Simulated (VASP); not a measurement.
# KTaO3 (Pm-3m) in VASP: further runs, part 2 of 2

VASP 6.6.1.

### Step 3. Single point, r2SCAN

POSCAR reads:

```
KTaO3
1.0
    3.9901309586      0.0000000000      0.0000000000
    0.0000000000      3.9901309586      0.0000000000
    0.0000000000      0.0000000000      3.9901309586
K Ta O
1 1 3
Direct
    0.5000000000      0.5000000000      0.5000000000
    0.0000000000      0.0000000000      0.0000000000
    0.5000000000      0.0000000000      0.0000000000
    0.0000000000      0.5000000000      0.0000000000
    0.0000000000      0.0000000000      0.5000000000
```

INCAR.step1 reads:

```
SYSTEM = KTaO3
ALGO = Normal
EDIFF = 1E-5
ENCUT = 660
GGA = PE
GGA_COMPAT = .False.
ISMEAR = 0
LASPH = .True.
LCHARG = .False.
LREAL = .False.
LWAVE = .True.
NBANDS = 27
NELM = 120
PREC = Accurate
SIGMA = 0.01
```

INCAR.step2 reads:

```
SYSTEM = KTaO3
ALGO = Normal
EDIFF = 1E-6
ENCUT = 660
GGA_COMPAT = .False.
ISIF = 2
ISMEAR = 0
ISTART = 1
LASPH = .True.
LCHARG = .True.
LELF = .True.
LMIXTAU = .True.
LREAL = .False.
LVHAR = .True.
LWAVE = .False.
METAGGA = R2SCAN
NBANDS = 27
NELM = 120
PREC = Accurate
SIGMA = 0.01
```

KPOINTS reads:

```
k-points
0
Gamma
  4 4 4
  0 0 0
```

Potentials or basis: VASP PAW PBE potentials, release 64 (K_sv, Ta_pv, O).

Command:

```
$ cat potpaw_PBE.64/K_sv/POTCAR potpaw_PBE.64/Ta_pv/POTCAR potpaw_PBE.64/O/POTCAR > POTCAR
$ cp INCAR.step1 INCAR
$ mpirun -np 1 vasp_std > vasp.out
$ cp INCAR.step2 INCAR
$ mpirun -np 1 vasp_std > vasp.out
```

OUTCAR:

```text
SYSTEM = KTaO3
   EDIFF = 1E-6
   ENCUT = 660
   ISIF = 2
   ISMEAR = 0
   ISTART = 1
   LASPH = .True.
   LREAL = .False.
   METAGGA = R2SCAN
   NELM = 120
   PREC = Accurate

 ion  position               nearest neighbor table
   1  0.500  0.500  0.500-   3 2.82   4 2.82   5 2.82   3 2.82   4 2.82   3 2.82   5 2.82   3 2.82
                             4 2.82   5 2.82   4 2.82   5 2.82   2 3.46   2 3.46   2 3.46   2 3.46
   2  0.000  0.000  0.000-   3 2.00   4 2.00   5 2.00   5 2.00   4 2.00   3 2.00   1 3.46   1 3.46
[... 492 lines left out ...]
  -------------------------------------------------------------------------------------
  Total        0.2920331      0.2920331      0.2920331      0.0000000     -0.0000000      0.0000000
  in kB        7.3651432      7.3651432      7.3651432      0.0000000     -0.0000000      0.0000000
  external PRESSURE =       7.3651432 kB  Pullay stress =       0.0000000 kB

 VOLUME and BASIS-vectors are now :
 -----------------------------------------------------------------------------
  energy-cutoff  :      660.00
  volume of cell :       63.53
      direct lattice vectors                 reciprocal lattice vectors
     3.990130959  0.000000000  0.000000000     0.250618341  0.000000000  0.000000000
     0.000000000  3.990130959  0.000000000     0.000000000  0.250618341  0.000000000
     0.000000000  0.000000000  3.990130959     0.000000000  0.000000000  0.250618341

 POSITION                                       TOTAL-FORCE (eV/Angst)
 -----------------------------------------------------------------------------------
      1.99507      1.99507      1.99507         0.000000      0.000000      0.000000
      0.00000      0.00000      0.00000         0.000000      0.000000      0.000000
      1.99507      0.00000      0.00000         0.000000      0.000000      0.000000
      0.00000      1.99507      0.00000         0.000000      0.000000      0.000000
      0.00000      0.00000      1.99507         0.000000      0.000000      0.000000
 -----------------------------------------------------------------------------------
    total drift:                                0.000000      0.000000     -0.000000

  FREE ENERGIE OF THE ION-ELECTRON SYSTEM (eV)
  ---------------------------------------------------
  free  energy   TOTEN  =       -87.1594234156 eV

  energy  without entropy=      -87.1594234156  energy(sigma->0) =      -87.15942342
```

OSZICAR.step1:

```text
N       E                     dE             d eps       ncg     rms          rms(c)
DAV:   1     0.368042861835E+03    0.36804E+03   -0.23561E+04   540   0.169E+03
DAV:   2    -0.266452092694E+02   -0.39469E+03   -0.38305E+03   637   0.443E+02
DAV:   3    -0.486150694688E+02   -0.21970E+02   -0.21859E+02   696   0.101E+02
DAV:   4    -0.496038378874E+02   -0.98877E+00   -0.98729E+00   957   0.131E+01
DAV:   5    -0.496072774341E+02   -0.34395E-02   -0.34394E-02   674   0.835E-01    0.339E+01
DAV:   6    -0.412171616839E+02    0.83901E+01   -0.34473E+01   654   0.397E+01    0.129E+01
DAV:   7    -0.410915585574E+02    0.12560E+00   -0.19861E+00   673   0.858E+00    0.925E+00
DAV:   8    -0.410468487149E+02    0.44710E-01   -0.43101E-01   608   0.552E+00    0.330E+00
DAV:   9    -0.410248526050E+02    0.21996E-01   -0.38728E-02   652   0.157E+00    0.588E-01
DAV:  10    -0.410228661090E+02    0.19865E-02   -0.16041E-02   711   0.813E-01    0.954E-02
DAV:  11    -0.410228026658E+02    0.63443E-04   -0.11281E-03   719   0.213E-01    0.315E-02
DAV:  12    -0.410228297593E+02   -0.27093E-04   -0.51281E-05   644   0.614E-02    0.110E-02
DAV:  13    -0.410228340088E+02   -0.42495E-05   -0.60938E-06   449   0.205E-02
   1 F= -.41022834E+02 E0= -.41022834E+02  d E =-.645869E-29
```

Run time: 2.6 min. Hardware: 1 thread of Intel Xeon 8259CL, shared host; peak memory 0.23 GiB.

Results:

- Free energy: -87.1594 eV
- Pressure: 0.7 GPa
- Band gap on the k mesh: 2.58 eV (least direct gap 3.24 eV)

Caveat: the PAW data sets were made with another functional, which shifts forces and pressure a little; spin-orbit coupling is left out, which moves the levels of the heavy elements. r2SCAN opens gaps a little over a GGA but as a rule still falls short of measured ones.
